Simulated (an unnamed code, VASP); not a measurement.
**In: VASP beside the unnamed code**

```
In
1.0
    -1.72952    1.72952    2.29784
     1.72952   -1.72952    2.29784
     1.72952    1.72952   -2.29784
In
1
Direct
  0.00000 0.00000 0.00000
```

Alike in both runs: task single point; functional PBE; k mesh 20 × 20 × 20; occupations gaussian, width 0.15 eV; no spin polarisation.

```csv
,VASP,unnamed code
version,VASP 6.6.1,unnamed code
potentials or method,"VASP PAW PBE potentials, release 64 (In_d)","scalar-relativistic, plane waves, PAW"
plane-wave cutoff (eV),520,420
valence electrons in the cell,13,13
```

|  | VASP | unnamed code | unnamed code less VASP |
| --- | --- | --- | --- |
| gap on the k mesh at the Fermi level (eV) | none | none | - |
| pressure (GPa) | 0.0 | 0.0 | +0.05 |
| traceless stress, the component that is largest in VASP (GPa) | 0.10 | 0.10 | -0.002 |

A gap of «none» marks a metal or a gap that the smearing closes.

Time and hardware:

|  | VASP | unnamed code |
| --- | --- | --- |
| wall time | not given | 11 s |
| run on | 1 core | 1 thread |
| processor | Intel Xeon Platinum 8488C (Sapphire Rapids) | Arm Neoverse V1 |
| launch command | `mpirun -np 1 vasp_std > vasp.out` | `dft run input.yaml --threads 1 --pin off --max-ram 2048MiB --backend cpu --events-out ev --progress --plain --runs-dir out` |

Each run was timed once on a host shared with other jobs, which can slow it. A time includes anything else that the run computed. The unnamed code was a development build. These times show the scale of the cost.
